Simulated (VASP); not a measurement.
# WSe2 (P6_3/mmc) in VASP: notebook

The runs below take WSe2 through relaxation of shape and atoms at fixed volume, with PBEsol+D3(BJ).

Everything below comes from runs of VASP 6.6.1. Logs are shortened: lines on timing, memory, paths and dates and some standing lists are left out, and cuts for length are marked.

### 1 The cell of the first run

The structure is hexagonal, space group P6_3/mmc (No. 194). Conventional cell: a = 3.198 Å, b = 3.198 Å, c = 12.289 Å, α = 90.00°, β = 90.00°, γ = 120.00°. Within 3.3 Å of W (site symmetry -6m2) lie 6 Se at 2.49 Å and 6 W at 3.20 Å. Within 3.4 Å of Se (site symmetry 3m) lie 3 W at 2.49 Å and 10 Se at 3.20 to 3.37 Å.

### 2 Relaxation of shape and atoms at fixed volume, PBEsol+D3(BJ) (18.14 Å³/atom)

Contents of INCAR:

```
ALGO = Normal
EDIFF = 1E-6
EDIFFG = -0.01
ENCUT = 600
GGA = PS
IBRION = 2
ISIF = 4
ISMEAR = 0
IVDW = 12
LASPH = T
LCHARG = F
LREAL = F
LWAVE = F
NELM = 80
NSW = 50
PREC = Accurate
SIGMA = 0.02
```

Contents of KPOINTS:

```
k-points
0
Gamma
  12 12 2
```

Contents of POSCAR:

```
WSe2
1.0
    3.1978226897      0.0000000000      0.0000000000
   -1.5989113449      2.7693956861      0.0000000000
    0.0000000000      0.0000000000     12.2890937965
W Se
2 4
Direct
    0.3333333333      0.6666666667      0.2500000000
    0.6666666667      0.3333333333      0.7500000000
    0.3333333333      0.6666666667      0.6145805821
    0.6666666667      0.3333333333      0.1145805821
    0.3333333333      0.6666666667      0.8854194179
    0.6666666667      0.3333333333      0.3854194179
```

Potentials or basis: VASP PAW PBE potentials, release 64 (W_sv, Se).

On the command line:

```console
$ cat potpaw_PBE.64/W_sv/POTCAR potpaw_PBE.64/Se/POTCAR > POTCAR
$ mpirun -np 1 vasp_std > vasp.out
```

OUTCAR:

```text
EDIFF = 1E-6
   EDIFFG = -0.01
   ENCUT = 600
   GGA = PS
   IBRION = 2
   ISIF = 4
   ISMEAR = 0
   IVDW = 12
   LASPH = T
   LREAL = F
   NELM = 80
   NSW = 50
   PREC = Accurate
 IVDW          = 12

 ion  position               nearest neighbor table
   1  0.333  0.667  0.250-   4 2.49   6 2.49   4 2.49   6 2.49   4 2.49   6 2.49
   2  0.667  0.333  0.750-   3 2.49   5 2.49   3 2.49   5 2.49   3 2.49   5 2.49
   3  0.333  0.667  0.615-   2 2.49   2 2.49   2 2.49
   4  0.667  0.333  0.115-   1 2.49   1 2.49   1 2.49
   5  0.333  0.667  0.885-   2 2.49   2 2.49   2 2.49
   6  0.667  0.333  0.385-   1 2.49   1 2.49   1 2.49

  LATTYP: Found a hexagonal cell.
 ALAT       =     3.1978226897
 C/A-ratio  =     3.8429565955

  Lattice vectors:

 A1 = (   3.1978226897,   0.0000000000,   0.0000000000)
 A2 = (  -1.5989113449,   2.7693956861,   0.0000000000)
 A3 = (   0.0000000000,   0.0000000000,  12.2890937965)

Analysis of symmetry for initial positions (statically):
=====================================================================
 Subroutine PRICEL returns:
 Original cell was already a primitive cell.

 Routine SETGRP: Setting up the symmetry group for a
 hexagonal supercell.

 Subroutine GETGRP returns: Found 24 space group operations
 (whereof 12 operations were pure point group operations)
 out of a pool of 24 trial point group operations.

The static configuration has the point symmetry D_3d.
 The point group associated with its full space group is D_6h.

Analysis of symmetry for dynamics (positions and initial velocities):
=====================================================================
 Subroutine PRICEL returns:
 Original cell was already a primitive cell.

 Routine SETGRP: Setting up the symmetry group for a
 hexagonal supercell.

 Subroutine GETGRP returns: Found 24 space group operations
 (whereof 12 operations were pure point group operations)
 out of a pool of 24 trial point group operations.

The dynamic configuration has the point symmetry D_3d.
 The point group associated with its full space group is D_6h.

 Subroutine INISYM returns: Found 24 space group operations
 (whereof 12 operations are pure point group operations),
 and found     1 'primitive' translations

----------------------------------------------------------------------------------------

                                     Primitive cell

  volume of cell :     108.8327

  direct lattice vectors                    reciprocal lattice vectors
     3.197822690  0.000000000  0.000000000     0.312712773  0.180544804  0.000000000
    -1.598911345  2.769395686  0.000000000     0.000000000  0.361089607  0.000000000
     0.000000000  0.000000000 12.289093796     0.000000000  0.000000000  0.081372965

  length of vectors
     3.197822690  3.197822690 12.289093796     0.361089607  0.361089607  0.081372965

  position of ions in fractional coordinates (direct lattice)
     0.333333333  0.666666667  0.250000000
     0.666666667  0.333333333  0.750000000
     0.333333333  0.666666667  0.614580582
     0.666666667  0.333333333  0.114580582
     0.333333333  0.666666667  0.885419418
     0.666666667  0.333333333  0.385419418

  ion indices of the primitive-cell ions
   primitive index   ion index
                 1           1
                 2           2
                 3           3
                 4           4
                 5           5
                 6           6

----------------------------------------------------------------------------------------

 KPOINTS: k-points

Automatic generation of k-mesh.
 Grid dimensions read from file:
 generate k-points for:   12   12    2

 Generating k-lattice:

  Cartesian coordinates                     Fractional coordinates (reciprocal lattice)
     0.026059398  0.015045400  0.000000000     0.083333333 -0.000000000  0.000000000
     0.000000000  0.030090801  0.000000000     0.000000000  0.083333333  0.000000000
     0.000000000  0.000000000  0.040686483     0.000000000  0.000000000  0.500000000

  Length of vectors
     0.030090801  0.030090801  0.040686483

  Shift w.r.t. Gamma in fractional coordinates (k-lattice)
     0.000000000  0.000000000  0.000000000

 Subroutine IBZKPT returns following result:
 ===========================================

 Found     38 irreducible k-points:

 Following reciprocal coordinates:
            Coordinates               Weight
  0.000000  0.000000  0.000000      1.000000
  0.083333  0.000000  0.000000      6.000000
  0.166667  0.000000  0.000000      6.000000
  0.250000  0.000000  0.000000      6.000000
  0.333333  0.000000  0.000000      6.000000
  0.416667  0.000000  0.000000      6.000000
[... 16 lines left out ...]
  0.250000  0.000000  0.500000      6.000000
  0.333333  0.000000  0.500000      6.000000
 [... further k-points ...]
   k-points           NKPTS =     38   k-points in BZ     NKDIM =     38   number of bands    NBANDS=     31
   number of dos      NEDOS =    301   number of ions     NIONS =      6
   total plane-waves  NPLWV =  76832
   dimension x,y,z NGX =    28 NGY =   28 NGZ =   98
   dimension x,y,z NGXF=    56 NGYF=   56 NGZF=  196
   ions per type =               2   4
   NGX,Y,Z   is equivalent  to a cutoff of  14.56, 14.56, 13.26 a.u.
   NGXF,Y,Z  is equivalent  to a cutoff of  29.11, 29.11, 26.51 a.u.
 SYSTEM =  unknown system
   PREC   = accura    normal or accurate (medium, high low for compatibility)
   ISTART =      0    job   : 0-new  1-cont  2-samecut
   ICHARG =      2    charge: 1-file 2-atom 10-const
   ISPIN  =      1    spin polarized calculation?
   LNONCOLLINEAR =      F non collinear calculations
   LSORBIT =      F    spin-orbit coupling
   LASPH  =      T    aspherical Exc in radial PAW
   ENCUT  =  600.0 eV  44.10 Ry    6.64 a.u.   6.39  6.39 24.54*2*pi/ulx,y,z
   NELM   =     80;   NELMIN=  2; NELMDL= -5     # of ELM steps
   EDIFF  = 0.1E-05   stopping-criterion for ELM
   LREAL  =      F    real-space projection
   EDIFFG = -.1E-01   stopping-criterion for IOM
   NSW    =     50    number of steps for IOM
   IBRION =      2    ionic relax: 0-MD 1-quasi-New 2-CG
   NFREE  =      1    steps in history (QN), initial steepest desc. (CG)
   ISIF   =      4    stress and relaxation
   ISYM   =      2    0-nonsym 1-usesym 2-fastsym
   POTIM  = 0.5000    time-step for ionic-motion
   TEBEG  =    0.0;   TEEND  =   0.0 temperature during run
   PSTRESS=    0.0 pullay stress
   NELECT =      52.0000    total number of electrons
   NUPDOWN=      -1.0000    fix difference up-down
   EMIN   =  10.00;   EMAX   =-10.00  energy-range for DOS
   EFERMI =   0.00;   METHOD = LEGACY
   ISMEAR =     0;   SIGMA  =   0.02  broadening in eV -4-tet -1-fermi 0-gaus
   EFERMI_NEDOS =   21; number of points for ismear=-14 and -15
   IALGO  =     38    algorithm
   IMIX   =      4    mixing-type and parameters
     AMIX     =   0.40;   BMIX     =  1.00
     AMIX_MAG =   1.60;   BMIX_MAG =  1.00
  volume/ion in A,a.u.               =      18.14       122.41
  Fermi-wavevector in a.u.,A,eV,Ry     =   1.279842  2.418550 22.286266  1.637994
  Thomas-Fermi vector in A             =   2.412304
   LORBIT       =      0    0 simple, 1 ext, 2 COOP (PROOUT), +10 PAW based schemes
   GGA     = PS    functional components
   LHFCALC =     F    Hartree Fock is set to
   AEXX    =    0.0000 exact exchange contribution
   IVDW    =    12    specifies the selected vdW correction
   LEPSILON=     F    determine dielectric tensor
   LRPA    =     F    only Hartree local field effects (RPA)
 conjugate gradient relaxation of ions
 non-spin polarized calculation
 Gauss-broadening in eV      SIGMA  =   0.02
  energy-cutoff  :      600.00
  volume of cell :      108.83
 maximum number of plane-waves:      3665
 NGX is ok and might be reduce to    28

--------------------------------------- Ionic step        1  -------------------------------------------

 number of electron      52.0000000 magnetization

 Free energy of the ion-electron system (eV)
  ---------------------------------------------------
  ext. energy  EPLUGINS =         0.00000000
  ---------------------------------------------------
  free energy    TOTEN  =       -46.27519837 eV

  energy without entropy =      -46.27519837  energy(sigma->0) =      -46.27519837

------------------------ aborting loop because EDIFF is reached ----------------------------------------

 Edisp (eV)   -2.95088

 E8    (eV) :    -1.9853

  FORCE on cell =-STRESS in cart. coord.  units (eV):
  Direction    XX          YY          ZZ          XY          YZ          ZX
  --------------------------------------------------------------------------------------
  -------------------------------------------------------------------------------------
  Total       3.69987     3.69987     4.55768    -0.00000     0.00000     0.00000
  in kB      54.46749    54.46749    67.09583    -0.00000     0.00000     0.00000
  external pressure =       58.68 kB  Pullay stress =        0.00 kB
[... 157 lines left out ...]
  energy  without entropy=      -49.2624758064  energy(sigma->0) =      -49.26247581

--------------------------------------- Ionic step        5  -------------------------------------------

 number of electron      51.9999998 magnetization

 Free energy of the ion-electron system (eV)
  ---------------------------------------------------
  ext. energy  EPLUGINS =         0.00000000
  ---------------------------------------------------
  free energy    TOTEN  =       -46.31020914 eV

  energy without entropy =      -46.31020914  energy(sigma->0) =      -46.31020914

 E-fermi :   7.8697     XC(G=0): -11.5726

 val. band max:        7.5898848864   @ k =   0.0000   0.0000   0.0000
 cond. band min:       8.1759671322   @ k =   0.1667   0.1667   0.0000
 fundamental gap:      0.5860822459
 Fermi energy:         7.8696628496

 k-point     1 :       0.0000    0.0000    0.0000
  band No.  band energies     occupation
      1     -66.7432      2.00000
      2     -66.7432      2.00000
      3     -31.0587      2.00000
      4     -31.0586      2.00000
      5     -30.8490      2.00000
      6     -30.8490      2.00000
[... 805 lines left out ...]
     30       9.5700      0.00000
     31      10.8956      0.00000

 [... further k-points ...]

------------------------ aborting loop because EDIFF is reached ----------------------------------------

 Edisp (eV)   -2.95343

 E8    (eV) :    -1.9874

  FORCE on cell =-STRESS in cart. coord.  units (eV):
  Direction    XX          YY          ZZ          XY          YZ          ZX
  --------------------------------------------------------------------------------------
  -------------------------------------------------------------------------------------
  Total       1.81272     1.81272     1.82387    -0.00000     0.00000    -0.00000
  in kB      26.68595    26.68595    26.85011    -0.00000     0.00000    -0.00000
  external pressure =       26.74 kB  Pullay stress =        0.00 kB
[... 21 lines left out ...]
  FREE ENERGIE OF THE ION-ELECTRON SYSTEM (eV)
  ---------------------------------------------------
  free  energy   TOTEN  =       -49.2636396304 eV

  energy  without entropy=      -49.2636396304  energy(sigma->0) =      -49.26363963

 reached required accuracy - stopping structural energy minimisation
```

Run time: 16 min. Hardware: 1 thread of Intel Xeon 8259CL, shared host; peak memory 0.37 GiB.

Results:

```yaml
Free_energy: -49.2636 eV
Energy_gained_by_relaxing: 6.3 meV/atom
Ionic_steps: 5
Pressure_after_relaxing: 2.7 GPa
Largest_force_after_relaxing: 0.006 eV/Å
Band_gap_on_the_k_mesh: 0.59 eV (least direct gap 1.46 eV)
Dispersion_energy_per_atom: -0.492 eV
```

Forces in eV/Å, atoms in the order of the input:
```
W    0.000  0.000  0.000
W    0.000  0.000  0.000
Se   0.000  0.000 -0.006
Se   0.000  0.000 -0.006
Se   0.000  0.000  0.006
Se   0.000  0.000  0.006
```

The path:
| step | energy change (eV) | largest force (eV/Å) | pressure (GPa) | volume (Å³) |
| --- | --- | --- | --- | --- |
| 1 | 0.0000 | 0.6006 | 5.87 | 108.83 |
| 2 | -0.0273 | 0.0762 | 2.72 | 108.83 |
| 3 | -0.0292 | 0.0554 | 3.33 | 108.83 |
| 4 | -0.0364 | 0.0244 | 2.92 | 108.83 |
| 5 | -0.0376 | 0.0059 | 2.67 | 108.83 |

Final structure:
```
W Se
1.0
     3.20837    0.00000    0.00000
    -1.60419    2.77853    0.00000
     0.00000    0.00000   12.20843
W Se
2 4
Direct
  0.33333 0.66667 0.25000
  0.66667 0.33333 0.75000
  0.33333 0.66667 0.61184
  0.66667 0.33333 0.11184
  0.33333 0.66667 0.88816
  0.66667 0.33333 0.38816
```

Caveat: the PAW data sets were made with another functional, which shifts forces and pressure a little; spin-orbit coupling is left out, which moves the levels of the heavy elements. A k mesh can miss the band edges.

### 3 Relaxation of shape and atoms at fixed volume, PBEsol+D3(BJ) (19.26 Å³/atom)

This run uses another cell than the first one, of 19.26 Å³/atom.

Contents of INCAR:

```
  PREC = Accurate
  ENCUT = 600
  EDIFF = 1E-6
  ISMEAR = 0
  SIGMA = 0.02
  LREAL = F
  LASPH = T
  NELM = 60
  ALGO = Normal
  ISIF = 4
  LWAVE = F
  LCHARG = F
  GGA = PS
  IVDW = 12
  IBRION = 2
  NSW = 50
  EDIFFG = -0.01
```

Contents of KPOINTS:

```
Automatic mesh
0
Gamma
  12 12 2
```

POSCAR, as its differences from that of step 2:

```diff
@@ -2,5 +2,5 @@
 1.0
-    3.1978226897      0.0000000000      0.0000000000
-   -1.5989113449      2.7693956861      0.0000000000
-    0.0000000000      0.0000000000     12.2890937965
+    3.2624425784      0.0000000000      0.0000000000
+   -1.6312212892      2.8253581513      0.0000000000
+    0.0000000000      0.0000000000     12.5374252239
 W Se
```

Potentials or basis: VASP PAW PBE potentials, release 64 (W_sv, Se).

On the command line:

```console
$ cat potpaw_PBE.64/W_sv/POTCAR potpaw_PBE.64/Se/POTCAR > POTCAR
$ mpirun -np 1 vasp_std > vasp.out
```

Run time: 17 min. Hardware: 1 thread of Intel Xeon 8259CL, shared host; peak memory 0.37 GiB.

Results (log left out):

```yaml
Free_energy: -49.2763 eV
Energy_gained_by_relaxing: 3.7 meV/atom
Ionic_steps: 6
Pressure_after_relaxing: -1.6 GPa
Band_gap_on_the_k_mesh: 0.80 eV (least direct gap 1.63 eV)
Dispersion_energy_per_atom: -0.462 eV
```

The path:
```tsv
step	energy change (eV)	largest force (eV/Å)	pressure (GPa)	volume (Å³)
1	0.0000	0.4157	-4.04	115.56
2	-0.0156	0.0016	-2.14	115.56
3	-0.0158	0.0425	-2.35	115.56
4	-0.0209	0.0189	-1.99	115.56
5	-0.0223	0.0031	-1.72	115.56
6	-0.0224	0.0016	-1.63	115.56
```

Final structure:
```
W Se
1.0
     3.25061    0.00000    0.00000
    -1.62530    2.81511    0.00000
     0.00000    0.00000   12.62887
W Se
2 4
Direct
  0.33333 0.66667 0.25000
  0.66667 0.33333 0.75000
  0.33333 0.66667 0.61690
  0.66667 0.33333 0.11690
  0.33333 0.66667 0.88310
  0.66667 0.33333 0.38310
```

Levels at points of the mesh, in eV from the valence-band top:
```csv
k point,band 22,band 23,band 24,band 25,band 26,band 27,band 28,band 29,band 30,band 31
"(0.00, 0.00, 0.00)",-1.46,-1.46,-1.35,-0.89,0.00,2.68,2.68,2.73,2.73,2.75
"(0.50, 0.00, 0.00)",-2.51,-1.58,-1.39,-1.38,-1.02,2.21,2.24,2.26,2.76,2.88
"(0.00, 0.00, 0.50)",-1.50,-1.50,-1.50,-0.20,-0.20,2.67,2.67,2.67,2.67,2.92
"(0.50, 0.00, 0.50)",-2.72,-1.45,-1.45,-1.20,-1.20,2.23,2.23,2.55,2.55,3.34
```

Caveat: the PAW data sets were made with another functional, which shifts forces and pressure a little; spin-orbit coupling is left out, which moves the levels of the heavy elements. A k mesh can miss the band edges.
